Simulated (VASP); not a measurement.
The system is GaP.

```
Ga P
1.0
     0.00000    2.72541    2.72541
     2.72541    0.00000    2.72541
     2.72541    2.72541    0.00000
Ga P
1 1
Direct
  0.00000 0.00000 0.00000
  0.25000 0.25000 0.25000
```

Base run:

| Property | Result |
| --- | --- |
| Program | VASP 6.6.1 |
| Functional | PBE |
| Potentials or basis | VASP PAW PBE potentials, release 64 (Ga_d, P) |
| Cutoff | 500 eV |
| k mesh | 8 × 8 × 8 |
| Occupations | gaussian, width 0.01 eV |
| Spin | no spin polarisation |

Its results: band gap on the k mesh 1.64 eV, indirect (least direct gap 1.82 eV); pressure 2.4 GPa.

Q: The run is repeated on the same cell with these changes: k mesh from 8 × 8 × 8 to 4 × 4 × 4. What comes out?

A: Band gap on the k mesh 1.63 eV, indirect (least direct gap 1.82 eV); pressure 2.8 GPa.

Caveats: some runs use coarse meshes.

A k mesh can miss the band edges.

Time and hardware: of two timed runs behind this (PBE single point; inputs of 2 atoms), the shorter needed 11 s of wall time and the longer 37 s, on one MPI rank of Intel Xeon 8259CL. Launch command: `mpirun -np 1 vasp_std > vasp.out`. The hosts were shared, so the times are rough.
